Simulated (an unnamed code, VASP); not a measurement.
## Be7S: VASP beside the unnamed code

```
Be S
1.0
     4.41053    0.00000    0.00000
    -2.20526    3.81963    0.00000
     0.00000    0.00000    4.90539
Be S
7 1
Direct
  0.66667 0.33333 0.75188
  0.66667 0.33333 0.24812
  0.15195 0.84805 0.50000
  0.15195 0.30391 0.50000
  0.69609 0.84805 0.50000
  0.33333 0.66667 0.69141
  0.33333 0.66667 0.30859
  0.33333 0.66667 0.00000
```

Alike in both runs: task relaxation of cell and atoms; functional PBE; k mesh 4 × 4 × 3; occupations gaussian, width 0.2 eV; no spin polarisation.

|  | VASP | unnamed code |
| --- | --- | --- |
| version | VASP 6.6.1 | unnamed code |
| potentials or method | VASP PAW PBE potentials, release 64 (Be, S), cutoff 600 eV | scalar-relativistic, plane waves, PAW |
| valence electrons in the cell | 20 | 20 |

VASP gave:

| Item | Value |
| --- | --- |
| gap on the k mesh at the Fermi level, each at its own relaxed structure (eV) | none |
| relaxed volume (Å³/atom) | 13.22 |
| relaxed cell length with the largest relative difference (Å) | 4.086 |

Which values does the unnamed code return?

gap on the k mesh at the Fermi level, each at its own relaxed structure (eV): none; relaxed volume (Å³/atom): 13.17; relaxed cell length with the largest relative difference (Å): 4.081.

A gap of «none» marks a metal or a gap that the smearing closes.

The k mesh is coarse, so the values compare programs but aren't converged. Noted on VASP's run: the volume moved by over 15 %.

Run times:

- unnamed code: 26 s of wall time on 1 thread of an AMD EPYC 7R43 (Zen 3), started by `dft run input.yaml --threads 1 --pin off --max-ram 2560MiB --backend cpu --events-out ev --progress --plain --runs-dir out`.

Each run was timed once on a host shared with other jobs, which can slow it. The unnamed code's time covers its whole relaxation, of 15 steps. The unnamed code was a development build.
